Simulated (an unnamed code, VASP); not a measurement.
# Two plane-wave programs on MoRu2

The input INCAR:

```
PREC = Accurate ; ENCUT = 500
EDIFF = 1E-7 ; ISMEAR = 0
SIGMA = 0.1 ; LREAL = False
LASPH = True ; NELM = 120
ALGO = Normal ; ISIF = 3
LWAVE = False ; LCHARG = False
GGA = PE ; IBRION = 2
NSW = 100 ; EDIFFG = -0.01
GGA_COMPAT = False ; NELMIN = 4
```

Contents of KPOINTS:

```
Automatic mesh
0
Gamma
  12 12 8
```

File POSCAR:

```
MoRu2
1.0
    4.7810990000      0.0000000000      0.0000000000
   -2.3905495000      4.1405532000      0.0000000000
    0.0000000000      0.0000000000      4.3736522000
Mo Ru
2 4
Direct
    0.6666667000      0.3333333000      0.0000000000
    0.3333333000      0.6666667000      0.0000000000
    0.0000000000      0.0000000000      0.0000000000
    0.0000000000      0.3308135000      0.5000000000
    0.6691865000      0.6691865000      0.5000000000
    0.3308135000      0.0000000000      0.5000000000
```

Input for the unnamed code:

```yaml
crystal:
  lattice:
    - [4.781099, 0.0, 0.0]
    - [-2.3905495, 4.1405532, 0.0]
    - [0.0, 0.0, 4.3736522]
  atoms:
    - { symbol: Mo, position: [0.6666667, 0.3333333, 0.0] }
    - { symbol: Mo, position: [0.3333333, 0.6666667, 0.0] }
    - { symbol: Ru, position: [0.0, 0.0, 0.0] }
    - { symbol: Ru, position: [0.0, 0.3308135, 0.5] }
    - { symbol: Ru, position: [0.6691865, 0.6691865, 0.5] }
    - { symbol: Ru, position: [0.3308135, 0.0, 0.5] }
basis:
  ecutwfc: 420
kpoints:
  mp_grid: { grid: [12, 12, 8] }
hamiltonian:
  xc: pbe
scf:
  occupations: { method: gaussian, width: 0.1 }
output:
  forces: true
  stress: true
  eigenvalues: true
relax:
  adjacent_minimum: "off"
  f_tol: 0.01
  max_steps: 80
  cell: { stress_tol: 0.05 }
```

Alike in both runs: task relaxation of cell and atoms; functional PBE; k mesh 12 × 12 × 8; occupations gaussian, width 0.1 eV; no spin polarisation.

|  | VASP | unnamed code |
| --- | --- | --- |
| version | VASP 6.6.1 | unnamed code |
| potentials or method | VASP PAW PBE potentials, release 64 (Mo_sv, Ru_pv) | scalar-relativistic, plane waves, PAW |
| plane-wave cutoff (eV) | 500 | 420 |
| valence electrons in the cell | 84 | 92 |

|  | VASP | unnamed code | unnamed code less VASP |
| --- | --- | --- | --- |
| gap on the k mesh at the Fermi level, each at its own relaxed structure (eV) | none | none | - |
| relaxed volume (Å³/atom) | 14.44 | 14.43 | -0.010 |
| relaxed length of the cell vector where the two differ most in proportion (Å) | 4.782 | 4.781 | -0.0011 |

A gap of «none» marks a metal or a gap that the smearing closes. VASP's potentials hold 84 valence electrons a cell and the unnamed code's 92, so a difference there can come from the potentials and not from the codes.

Run times:

- unnamed code: 16 s of wall time on 4 threads of an Intel Xeon Platinum 8375C (Ice Lake), started by `dft run input.yaml --threads 4 --pin off --max-ram 8192MiB --backend cpu --events-out ev --progress --plain --runs-dir out`.

Each time is that of a single run on a shared host, so it is rough. The unnamed code's time covers its whole relaxation, of 2 steps. The unnamed code was a development build.
